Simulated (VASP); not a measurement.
Wanted: the native input for a VASP 6.6.1 run.

| Item | Value |
| --- | --- |
| Task | single point |
| Functional | r2SCAN |
| Potentials or basis | VASP PAW PBE potentials, release 64 (Li_sv) |
| Cutoff | 520 eV |
| k mesh | 11 × 11 × 11 |
| Occupations | fermi-dirac, width 0.1 eV |
| Spin | non-collinear spin, zero start, spin-orbit coupling |
| Starting moments | [[0.0, 0.0, 0.0]] μB |
| Dipole correction | no |
| Further INCAR settings | ALGO = Normal; EDIFF = 1e-06; NBANDS = 14 |

Li:

```xyz
1
Lattice="2.7650 0.0000 0.0000 0.0000 2.7650 0.0000 0.0000 0.0000 2.7650" Properties=species:S:1:pos:R:3 pbc="T T T"
Li    0.0000    0.0000    0.0000
```

This isn't the form of Li at room conditions, which is bcc.

These files were run (other wordings do the same):

POSCAR

```
Li
1.0
    2.7650074406      0.0000000000      0.0000000000
    0.0000000000      2.7650074406      0.0000000000
    0.0000000000      0.0000000000      2.7650074406
Li
1
Direct
    0.0000000000      0.0000000000      0.0000000000
```

INCAR.step1

```
SYSTEM = Li
  PREC = Accurate
  ENCUT = 520
  ISMEAR = -1
  SIGMA = 0.1
  LREAL = .False.
  LASPH = .True.
  NELM = 150
  MAGMOM = 0 0 0
  LSORBIT = .True.
  GGA_COMPAT = .False.
  NBANDS = 14
  GGA = PE
  ALGO = Normal
  EDIFF = 1E-4
  LWAVE = .True.
  LCHARG = .False.
```

INCAR.step2

```
SYSTEM = Li
  PREC = Accurate
  ENCUT = 520
  EDIFF = 1E-6
  ISMEAR = -1
  SIGMA = 0.1
  LREAL = .False.
  LASPH = .True.
  NELM = 150
  ALGO = Normal
  ISIF = 2
  LWAVE = .False.
  LCHARG = .False.
  MAGMOM = 0 0 0
  LORBIT = 11
  LSORBIT = .True.
  GGA_COMPAT = .False.
  LORBMOM = .True.
  METAGGA = R2SCAN
  LMIXTAU = .True.
  NBANDS = 14
  ISTART = 1
```

KPOINTS

```
regular mesh
0
Gamma
  11 11 11
  0 0 0
```

Potentials or basis: VASP PAW PBE potentials, release 64 (Li_sv).

Command:

```bash
$ cat potpaw_PBE.64/Li_sv/POTCAR > POTCAR
$ cp INCAR.step1 INCAR
$ mpirun -np 1 vasp_ncl > vasp.out
$ cp INCAR.step2 INCAR
$ mpirun -np 1 vasp_ncl > vasp.out
```

Results of the run:

* Net moment: 0.00 μB per cell
* Valence electrons inside the program's atomic spheres: Li 2.04

Wall time 3.9 min on 1 thread of Intel(R) Xeon(R) 6975P-C (Granite Rapids) (shared host), peak memory 0.21 GiB.
